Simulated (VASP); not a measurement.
# TaOs3 (Pm-3m) in VASP: single point with LDA

Aim: the single point of TaOs3 with LDA.

Everything below comes from runs of VASP 6.6.1. Logs are shortened: lines on timing, memory, paths and dates and some standing lists are left out, and cuts for length are marked.

## 1. The cell of the first run

The structure is cubic, space group Pm-3m (No. 221). The conventional cell has a = 3.915 Å, b = 3.915 Å, c = 3.915 Å, α = 90.00°, β = 90.00°, γ = 90.00°. Within 3.6 Å of Ta (site symmetry m-3m) lie 12 Os at 2.77 Å. Within 3.6 Å of Os (site symmetry 4/mmm) lie 4 Ta at 2.77 Å and 8 Os at 2.77 Å.

## 2. Single point, LDA

INCAR reads:

```
SYSTEM = TaOs3
PREC = Accurate
ENCUT = 600
EDIFF = 1E-6
ISMEAR = 0
SIGMA = 0.01
LREAL = .False.
LASPH = .True.
NELM = 120
ALGO = Normal
ISIF = 2
LWAVE = .False.
LCHARG = .False.
GGA = CA
NBANDS = 26
GGA_COMPAT = .False.
```

KPOINTS reads:

```
regular mesh
0
Gamma
  7 7 7
  0 0 0
```

POSCAR reads:

```
TaOs3
1.0
    3.9149720000      0.0000000000      0.0000000000
    0.0000000000      3.9149720000      0.0000000000
    0.0000000000      0.0000000000      3.9149720000
Ta Os
1 3
Direct
    0.0000000000      0.0000000000      0.0000000000
    0.0000000000      0.5000000000      0.5000000000
    0.5000000000      0.0000000000      0.5000000000
    0.5000000000      0.5000000000      0.0000000000
```

Potentials or basis: VASP PAW LDA potentials, release 64 (Ta_pv, Os).

The run is started by

```console
> cat potpaw_LDA.64/Ta_pv/POTCAR potpaw_LDA.64/Os/POTCAR > POTCAR
> mpirun -np 1 vasp_std > vasp.out
```

OUTCAR:

```text
SYSTEM = TaOs3
   PREC = Accurate
   ENCUT = 600
   EDIFF = 1E-6
   ISMEAR = 0
   LREAL = .False.
   LASPH = .True.
   NELM = 120
   ISIF = 2
   GGA = CA

 ion  position               nearest neighbor table
   1  0.000  0.000  0.000-   2 2.77   3 2.77   4 2.77   2 2.77   3 2.77   2 2.77   4 2.77   2 2.77
                             3 2.77   4 2.77   3 2.77   4 2.77
   2  0.000  0.500  0.500-   1 2.77   3 2.77   4 2.77   1 2.77   4 2.77   1 2.77   3 2.77   1 2.77
                             3 2.77   4 2.77   4 2.77   3 2.77
   3  0.500  0.000  0.500-   1 2.77   2 2.77   4 2.77   1 2.77   4 2.77   2 2.77   4 2.77   4 2.77
                             1 2.77   2 2.77   1 2.77   2 2.77
   4  0.500  0.500  0.000-   1 2.77   2 2.77   3 2.77   2 2.77   3 2.77   1 2.77   3 2.77   3 2.77
                             1 2.77   2 2.77   2 2.77   1 2.77

  LATTYP: Found a simple cubic cell.
 ALAT       =     3.9149720000

  Lattice vectors:

 A1 = (   3.9149720000,   0.0000000000,   0.0000000000)
 A2 = (   0.0000000000,   3.9149720000,   0.0000000000)
 A3 = (   0.0000000000,   0.0000000000,   3.9149720000)

Analysis of symmetry for initial positions (statically):
=====================================================================
 Subroutine PRICEL returns:
 Original cell was already a primitive cell.

 Routine SETGRP: Setting up the symmetry group for a
 simple cubic supercell.

 Subroutine GETGRP returns: Found 48 space group operations
 (whereof 48 operations were pure point group operations)
 out of a pool of 48 trial point group operations.

The static configuration has the point symmetry O_h .

Analysis of symmetry for dynamics (positions and initial velocities):
=====================================================================
 Subroutine PRICEL returns:
 Original cell was already a primitive cell.

 Routine SETGRP: Setting up the symmetry group for a
 simple cubic supercell.

 Subroutine GETGRP returns: Found 48 space group operations
 (whereof 48 operations were pure point group operations)
 out of a pool of 48 trial point group operations.

The dynamic configuration has the point symmetry O_h .

 Subroutine INISYM returns: Found 48 space group operations
 (whereof 48 operations are pure point group operations),
 and found     1 'primitive' translations

----------------------------------------------------------------------------------------

                                     Primitive cell

  volume of cell :      60.0048

  direct lattice vectors                    reciprocal lattice vectors
     3.914972000  0.000000000  0.000000000     0.255429668  0.000000000  0.000000000
     0.000000000  3.914972000  0.000000000     0.000000000  0.255429668  0.000000000
     0.000000000  0.000000000  3.914972000     0.000000000  0.000000000  0.255429668

  length of vectors
     3.914972000  3.914972000  3.914972000     0.255429668  0.255429668  0.255429668

  position of ions in fractional coordinates (direct lattice)
     0.000000000  0.000000000  0.000000000
     0.000000000  0.500000000  0.500000000
     0.500000000  0.000000000  0.500000000
     0.500000000  0.500000000  0.000000000

  ion indices of the primitive-cell ions
   primitive index   ion index
                 1           1
                 2           2
                 3           3
                 4           4

----------------------------------------------------------------------------------------

 KPOINTS: regular mesh

Automatic generation of k-mesh.
 Grid dimensions read from file:
 generate k-points for:    7    7    7

 Generating k-lattice:

  Cartesian coordinates                     Fractional coordinates (reciprocal lattice)
     0.036489953  0.000000000  0.000000000     0.142857143  0.000000000  0.000000000
     0.000000000  0.036489953  0.000000000     0.000000000  0.142857143  0.000000000
     0.000000000  0.000000000  0.036489953     0.000000000  0.000000000  0.142857143

  Length of vectors
     0.036489953  0.036489953  0.036489953

  Shift w.r.t. Gamma in fractional coordinates (k-lattice)
     0.000000000  0.000000000  0.000000000

 Subroutine IBZKPT returns following result:
 ===========================================

 Found     20 irreducible k-points:

 Following reciprocal coordinates:
            Coordinates               Weight
  0.000000  0.000000  0.000000      1.000000
  0.142857  0.000000  0.000000      6.000000
  0.285714  0.000000  0.000000      6.000000
  0.428571  0.000000  0.000000      6.000000
  0.142857  0.142857  0.000000     12.000000
  0.285714  0.142857  0.000000     24.000000
[... 12 lines left out ...]
  0.428571  0.428571  0.285714     24.000000
  0.428571  0.428571  0.428571      8.000000
   k-points           NKPTS =     20   k-points in BZ     NKDIM =     20   number of bands    NBANDS=     26
   number of dos      NEDOS =    301   number of ions     NIONS =      4
   total plane-waves  NPLWV =  32768
   dimension x,y,z NGX =    32 NGY =   32 NGZ =   32
   dimension x,y,z NGXF=    64 NGYF=   64 NGZF=   64
   ions per type =               1   3
   NGX,Y,Z   is equivalent  to a cutoff of  13.59, 13.59, 13.59 a.u.
   NGXF,Y,Z  is equivalent  to a cutoff of  27.18, 27.18, 27.18 a.u.
 SYSTEM =  TaOs3
   PREC   = accura    normal or accurate (medium, high low for compatibility)
   ISTART =      0    job   : 0-new  1-cont  2-samecut
   ICHARG =      2    charge: 1-file 2-atom 10-const
   ISPIN  =      1    spin polarized calculation?
   LNONCOLLINEAR =      F non collinear calculations
   LSORBIT =      F    spin-orbit coupling
   LASPH  =      T    aspherical Exc in radial PAW
   ENCUT  =  600.0 eV  44.10 Ry    6.64 a.u.   7.82  7.82  7.82*2*pi/ulx,y,z
   NELM   =    120;   NELMIN=  2; NELMDL= -5     # of ELM steps
   EDIFF  = 0.1E-05   stopping-criterion for ELM
   LREAL  =      F    real-space projection
   EDIFFG = 0.1E-04   stopping-criterion for IOM
   NSW    =      0    number of steps for IOM
   IBRION =     -1    ionic relax: 0-MD 1-quasi-New 2-CG
   NFREE  =      0    steps in history (QN), initial steepest desc. (CG)
   ISIF   =      2    stress and relaxation
   ISYM   =      2    0-nonsym 1-usesym 2-fastsym
   POTIM  = 0.5000    time-step for ionic-motion
   TEBEG  =    0.0;   TEEND  =   0.0 temperature during run
   PSTRESS=    0.0 pullay stress
   NELECT =      35.0000    total number of electrons
   NUPDOWN=      -1.0000    fix difference up-down
   EMIN   =  10.00;   EMAX   =-10.00  energy-range for DOS
   EFERMI =   0.00;   METHOD = LEGACY
   ISMEAR =     0;   SIGMA  =   0.01  broadening in eV -4-tet -1-fermi 0-gaus
   EFERMI_NEDOS =   21; number of points for ismear=-14 and -15
   IALGO  =     38    algorithm
   IMIX   =      4    mixing-type and parameters
     AMIX     =   0.40;   BMIX     =  1.00
     AMIX_MAG =   1.60;   BMIX_MAG =  1.00
  volume/ion in A,a.u.               =      15.00       101.23
  Fermi-wavevector in a.u.,A,eV,Ry     =   1.367841  2.584844 25.456339  1.870988
  Thomas-Fermi vector in A             =   2.493858
   LORBIT       =      0    0 simple, 1 ext, 2 COOP (PROOUT), +10 PAW based schemes
   GGA     = CA    functional components
   LHFCALC =     F    Hartree Fock is set to
   AEXX    =    0.0000 exact exchange contribution
   IVDW    =     0    specifies the selected vdW correction
   LEPSILON=     F    determine dielectric tensor
   LRPA    =     F    only Hartree local field effects (RPA)
 non-spin polarized calculation
 Gauss-broadening in eV      SIGMA  =   0.01
  energy-cutoff  :      600.00
  volume of cell :       60.00
 maximum number of plane-waves:      2021
 NGX is ok and might be reduce to    32

 number of electron      35.0000002 magnetization

 Free energy of the ion-electron system (eV)
  ---------------------------------------------------
  ext. energy  EPLUGINS =         0.00000000
  ---------------------------------------------------
  free energy    TOTEN  =       -51.27309579 eV

  energy without entropy =      -51.27283991  energy(sigma->0) =      -51.27296785

 E-fermi :   7.8665     XC(G=0): -13.7746

 val. band max:        7.8648180782   @ k =   0.4286   0.4286   0.4286
 cond. band min:       7.9023892542   @ k =   0.4286   0.1429   0.0000
 fundamental gap:      0.0375711760
 Fermi energy:         7.8664953019

 k-point     1 :       0.0000    0.0000    0.0000
  band No.  band energies     occupation
      1     -26.1233      2.00000
      2     -26.1233      2.00000
      3     -26.1233      2.00000
      4      -1.8232      2.00000
      5       1.3639      2.00000
      6       1.4383      2.00000
[... 18 lines left out ...]
     25      13.7499      0.00000
     26      13.7499      0.00000

 k-point     2 :       0.1429    0.0000    0.0000
  band No.  band energies     occupation
      1     -26.1346      2.00000
      2     -26.1254      2.00000
      3     -26.1254      2.00000
      4      -1.5129      2.00000
      5       1.5313      2.00000
      6       1.6431      2.00000
[... 18 lines left out ...]
     25      13.7299      0.00000
     26      14.3190      0.00000

 k-point     3 :       0.2857    0.0000    0.0000
  band No.  band energies     occupation
      1     -26.1597      2.00000
      2     -26.1301      2.00000
      3     -26.1301      2.00000
      4      -0.6372      2.00000
      5       1.8028      2.00000
      6       2.2534      2.00000
[... 18 lines left out ...]
     25      13.6929      0.00000
     26      16.0783      0.00000

 k-point     4 :       0.4286    0.0000    0.0000
  band No.  band energies     occupation
      1     -26.1797      2.00000
      2     -26.1339      2.00000
      3     -26.1339      2.00000
      4       0.5849      2.00000
      5       1.6498      2.00000
      6       2.8931      2.00000
[... 18 lines left out ...]
     25      13.6695      0.00000
     26      16.8680      0.00000
[... 380 lines left out ...]
      1     -26.1617      2.00000
      2     -26.1524      2.00000
      3     -26.1419      2.00000
      4       1.3108      2.00000
      5       1.9783      2.00000
      6       2.4733      2.00000
[... 18 lines left out ...]
     25      12.3442      0.00000
     26      14.4239      0.00000

 k-point    19 :       0.4286    0.4286    0.2857
  band No.  band energies     occupation
      1     -26.1562      2.00000
      2     -26.1518      2.00000
      3     -26.1443      2.00000
      4       1.4478      2.00000
      5       1.8143      2.00000
      6       1.9162      2.00000
[... 18 lines left out ...]
     25      12.1815      0.00000
     26      13.6056      0.00000

 k-point    20 :       0.4286    0.4286    0.4286
  band No.  band energies     occupation
      1     -26.1500      2.00000
      2     -26.1460      2.00000
      3     -26.1460      2.00000
      4       1.2566      2.00000
      5       1.4289      2.00000
      6       1.4289      2.00000
[... 18 lines left out ...]
     25      12.5617      0.00000
     26      12.7997      0.00000

------------------------ aborting loop because EDIFF is reached ----------------------------------------

  FORCE on cell =-STRESS in cart. coord.  units (eV):
  Direction    XX          YY          ZZ          XY          YZ          ZX
  --------------------------------------------------------------------------------------
  -------------------------------------------------------------------------------------
  Total       -4.1022054     -4.1022054     -4.1022054      0.0000000      0.0000000     -0.0000000
  in kB     -109.5322490   -109.5322490   -109.5322490      0.0000000      0.0000000     -0.0000000
  external PRESSURE =    -109.5322490 kB  Pullay stress =       0.0000000 kB

 VOLUME and BASIS-vectors are now :
 -----------------------------------------------------------------------------
  energy-cutoff  :      600.00
  volume of cell :       60.00
      direct lattice vectors                 reciprocal lattice vectors
     3.914972000  0.000000000  0.000000000     0.255429668  0.000000000  0.000000000
     0.000000000  3.914972000  0.000000000     0.000000000  0.255429668  0.000000000
     0.000000000  0.000000000  3.914972000     0.000000000  0.000000000  0.255429668

 POSITION                                       TOTAL-FORCE (eV/Angst)
 -----------------------------------------------------------------------------------
      0.00000      0.00000      0.00000         0.000000      0.000000      0.000000
      0.00000      1.95749      1.95749         0.000000      0.000000      0.000000
      1.95749      0.00000      1.95749         0.000000      0.000000      0.000000
      1.95749      1.95749      0.00000         0.000000      0.000000      0.000000
 -----------------------------------------------------------------------------------
    total drift:                                0.000000     -0.000000     -0.000000

  FREE ENERGIE OF THE ION-ELECTRON SYSTEM (eV)
  ---------------------------------------------------
  free  energy   TOTEN  =       -51.2730957916 eV

  energy  without entropy=      -51.2728399124  energy(sigma->0) =      -51.27296785
```

Run time: 17 s. Hardware: 1 thread of Intel Xeon (Emerald Rapids), shared host; peak memory 0.17 GiB.

What came out:

```yaml
Free_energy: -51.2731 eV
Pressure: -11.0 GPa
Band_gap_on_the_k_mesh: zero (an odd number of electrons rules out a gap without spin polarisation)
```

Caveat: the cell stands under tension; spin-orbit coupling is left out, which moves the levels of the heavy elements.

The gap in the log of VASP goes by the Fermi energy; the results here count the filled bands.